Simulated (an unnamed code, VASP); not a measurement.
# Al3BSb2 in VASP and in the unnamed code

Contents of INCAR:

```
ALGO = Normal
EDIFF = 1E-7
EDIFFG = -0.08
ENCUT = 560
GGA = PE
GGA_COMPAT = F
IBRION = 2
ISIF = 3
ISMEAR = 0
LASPH = T
LCHARG = F
LREAL = F
LWAVE = F
NELM = 120
NELMIN = 4
NSW = 36
PREC = Accurate
SIGMA = 0.2
```

File KPOINTS:

```
k-points
0
Gamma
  3 3 4
```

Contents of POSCAR:

```
Al3BSb2
1.0
    5.9566818900      0.0000000000      0.0000000000
   -2.9783409400      5.1586378400      0.0000000000
    0.0000000000      0.0000000000      4.3301230200
Al B Sb
3 1 2
Direct
    0.3338896700      0.0000000000      0.0000000000
    0.0000000000      0.3338896700      0.0000000000
    0.6661103300      0.6661103300      0.0000000000
    0.0000000000      0.0000000000      0.0000000000
    0.3333333300      0.6666666700      0.0000000000
    0.6666666700      0.3333333300      0.0000000000
```

Input for the unnamed code:

```yaml
crystal:
  lattice:
    - [5.95668189, 0.0, 0.0]
    - [-2.97834094, 5.15863784, 0.0]
    - [0.0, 0.0, 4.33012302]
  atoms:
    - { symbol: Al, position: [0.33388967, 0.0, 0.0] }
    - { symbol: Al, position: [0.0, 0.33388967, 0.0] }
    - { symbol: Al, position: [0.66611033, 0.66611033, 0.0] }
    - { symbol: B, position: [0.0, 0.0, 0.0] }
    - { symbol: Sb, position: [0.33333333, 0.66666667, 0.0] }
    - { symbol: Sb, position: [0.66666667, 0.33333333, 0.0] }
basis:
  ecutwfc: 420
kpoints:
  mp_grid: { grid: [3, 3, 4] }
hamiltonian:
  xc: pbe
scf:
  occupations: { method: gaussian, width: 0.2 }
  lower_state_search: "off"
output:
  forces: true
  stress: true
  eigenvalues: true
relax:
  adjacent_minimum: "off"
  f_tol: 0.08
  max_steps: 16
  cell: { stress_tol: 0.8 }
```

Alike in both runs: task relaxation of cell and atoms; functional PBE; k mesh 3 × 3 × 4; occupations gaussian, width 0.2 eV; no spin polarisation.

|  | VASP | unnamed code |
| --- | --- | --- |
| version | VASP 6.6.1 | unnamed code |
| potentials or method | VASP PAW PBE potentials, release 64 (Al, B, Sb_d_GW), cutoff 560 eV | scalar-relativistic, plane waves, PAW |
| valence electrons in the cell | 42 | 42 |

The unnamed code gave:

* gap on the k mesh at the Fermi level, each at its own relaxed structure (eV): none
* relaxed volume (Å³/atom): 26.11
* relaxed length of the cell vector where the two differ most in proportion (Å): 3.400

Task: Estimate VASP's values.

Result: gap on the k mesh at the Fermi level, each at its own relaxed structure (eV): none; relaxed volume (Å³/atom): 26.04; relaxed length of the cell vector where the two differ most in proportion (Å): 3.384.

A gap of «none» marks a metal or a gap that the smearing closes.

The k mesh is coarse, so the values compare programs but aren't converged. Spin-orbit coupling is off throughout. Noted on VASP's run: the volume moved by over 15 %.

Cost of the runs:

- unnamed code: 17 s of wall time on 1 thread of an AMD EPYC 9R45 (Zen 5), started by `dft run input.yaml --threads 1 --pin off --max-ram 2560MiB --backend cpu --events-out ev --progress --plain --runs-dir out`.

Each run was timed once on a host shared with other jobs, which can slow it. The unnamed code's time covers its whole relaxation, of 13 steps. The unnamed code was a development build. These times show the scale of the cost.
